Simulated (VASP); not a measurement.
Input of a VASP 6.6.1 run:

The input INCAR:

```
  PREC = Accurate
  ENCUT = 600
  EDIFF = 1E-6
  ISMEAR = 0
  SIGMA = 0.05
  LREAL = False
  LASPH = True
  NELM = 200
  ALGO = Normal
  ISIF = 2
  LWAVE = False
  LCHARG = True
  MAGMOM = 0 0 0 0 0 0 0 0 0 0 0 0 0 0 0 0 0 0
  LORBIT = 11
  LSORBIT = True
  GGA_COMPAT = False
  LORBMOM = True
  LMAXMIX = 4
  LDAU = True
  LDAUTYPE = 2
  LDAUL = 2 -1
  LDAUU = 4 0
  LDAUJ = 0 0
  LDAUPRINT = 1
  GGA = PE
  LVHAR = True
  NBANDS = 72
  KPAR = 4
```

The input KPOINTS:

```
Automatic mesh
0
Gamma
  8 8 8
```

POSCAR

```
Cu2O
1.0
    4.2986203550      0.0000000000      0.0000000000
    0.0000000000      4.2986203550      0.0000000000
    0.0000000000      0.0000000000      4.2986203550
Cu O
4 2
Direct
    0.2500000000      0.2500000000      0.2500000000
    0.2500000000      0.7500000000      0.7500000000
    0.7500000000      0.7500000000      0.2500000000
    0.7500000000      0.2500000000      0.7500000000
    0.0000000000      0.0000000000      0.0000000000
    0.5000000000      0.5000000000      0.5000000000
```

Potentials or basis: VASP PAW PBE potentials, release 64 (Cu, O).

Launch:

```bash
$ cat potpaw_PBE.64/Cu/POTCAR potpaw_PBE.64/O/POTCAR > POTCAR
$ mpirun -np 4 vasp_ncl > vasp.out
```

Problem. Predict the pressure.

Solution. -0.3 GPa.

Problem. Predict the net moment.

Solution. 0.00 μB per cell.

Moments on the atoms (μB; x, y, z):
```
Cu  0.00 0.00 0.00
Cu  0.00 0.00 0.00
Cu  0.00 0.00 0.00
Cu  0.00 0.00 0.00
O   0.00 0.00 0.00
O   0.00 0.00 0.00
```

The state reached can hang on the start; a lower one may exist.

A run of the PBE+U single point with spin-orbit coupling behind this (6 atoms in its input) took 90 s of wall time on 4 MPI ranks of Intel Xeon 6975P-C (Granite Rapids). The host was shared with other jobs.
